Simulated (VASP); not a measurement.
A run of VASP 6.6.1:

The input INCAR:

```
  ALGO = Normal
  EDIFF = 1E-6
  ENCUT = 400
  GGA = PE
  GGA_COMPAT = F
  ISIF = 2
  ISMEAR = 0
  IVDW = 12
  LASPH = T
  LCHARG = F
  LREAL = Auto
  LWAVE = F
  NBANDS = 150
  NELM = 120
  NELMDL = -8
  PREC = Accurate
  SIGMA = 0.03
```

The input KPOINTS:

```
k-points
0
Gamma
  1 1 1
```

File POSCAR:

```
Si24H8Cl
1.0
    7.6805938572      7.6805938572      0.0000000000
   -7.6805938572      7.6805938572      0.0000000000
    0.0000000000      0.0000000000     23.4276500000
Si H Cl
48 16 2
Direct
    0.7047416400      0.2968213500      0.4181816000
    0.8075087000      0.6997858800      0.4156768500
    0.0510449100      0.9483639000      0.4308820300
    0.3005682100      0.1999944200      0.4187905400
    0.9522389100      0.5482363500      0.4456685100
    0.2040845500      0.8017512500      0.4307514900
    0.4494583800      0.0472055700      0.4418309300
    0.5524497300      0.4509267200      0.4441497600
    0.8765924300      0.3677268900      0.3773862400
    0.8776279100      0.8783590400      0.3792092100
    0.1260411500      0.1254359300      0.3761908000
    0.3704520900      0.3781889800      0.3775278600
    0.1297509400      0.6249454900      0.3768316600
    0.3723618100      0.8735425900      0.3755092600
    0.6254775100      0.1321421100      0.3766750200
    0.6216977800      0.6234088700      0.3783232500
   -0.0035673800      0.2527364200      0.3182259400
   -0.0002419800      0.7482468000      0.3178607800
    0.2507814800      0.0008915600      0.3194578000
    0.4993519100      0.2481704700      0.3189081200
    0.2479845000      0.5006111000      0.3183313600
    0.4969751200      0.7537178900      0.3188581300
    0.7477200700      0.0040875400      0.3182107900
    0.7515253400      0.5013224500      0.3195377900
    0.8748136400      0.1203632000      0.2619328100
    0.8719619400      0.6246367700      0.2606763600
    0.1245012400      0.8757181400      0.2599255800
    0.3776687200      0.1241501400      0.2594503800
    0.1316091400      0.3757961000      0.2629270700
    0.3725574600      0.6232602400      0.2627678600
    0.6266000100      0.8781748000      0.2616843000
    0.6276033200      0.3737886200      0.2623223900
    0.7535082600      0.2534672500      0.2036250900
    0.7544628200      0.7528926700      0.2017367200
   -0.0005880200      0.0043744300      0.2019603500
    0.2529880500      0.2453963700      0.2025054300
    0.0066468600      0.4991359500      0.2058540600
    0.2500875300      0.7465485700      0.2059084900
    0.5010437700      0.0020905800      0.2046755700
    0.5008965500      0.5015020100      0.2046435000
    0.8750000000      0.3750000000      0.1455075500
    0.8750000000      0.8750000000      0.1455075500
    0.1250000000      0.1250000000      0.1455075500
    0.3750000000      0.3750000000      0.1455075500
    0.1250000000      0.6250000000      0.1455075500
    0.3750000000      0.8750000000      0.1455075500
    0.6250000000      0.1250000000      0.1455075500
    0.6250000000      0.6250000000      0.1455075500
    0.9516281900      0.2983718100      0.1067115100
    0.7983718100      0.4516281900      0.1067115100
    0.9516281900      0.7983718100      0.1067115100
    0.7983718100      0.9516281900      0.1067115100
    0.2016281900      0.0483718100      0.1067115100
    0.0483718100      0.2016281900      0.1067115100
    0.4516281900      0.2983718100      0.1067115100
    0.2983718100      0.4516281900      0.1067115100
    0.2016281900      0.5483718100      0.1067115100
    0.0483718100      0.7016281900      0.1067115100
    0.4516281900      0.7983718100      0.1067115100
    0.2983718100      0.9516281900      0.1067115100
    0.7016281900      0.0483718100      0.1067115100
    0.5483718100      0.2016281900      0.1067115100
    0.7016281900      0.5483718100      0.1067115100
    0.5483718100      0.7016281900      0.1067115100
    0.2465410800      0.7488964100      0.5168879200
    0.0022732100      1.0007413600      0.5172723800
```

Potentials or basis: VASP PAW PBE potentials, release 64 (Si, H, Cl).

Run with:

```console
$ cat potpaw_PBE.64/Si/POTCAR potpaw_PBE.64/H/POTCAR potpaw_PBE.64/Cl/POTCAR > POTCAR
$ mpirun -np 1 vasp_gam > vasp.out
```

Hardware: 1 thread of Oxide Virtual Turin-like Processor, with other jobs on the host.

Problem. How long does it take, and how much memory?

Solution. It took 20 min on 1 thread of Oxide Virtual Turin-like Processor, with other jobs on the host, peak memory 1.4 GiB. Counts: scf iterations 33, k points 1.
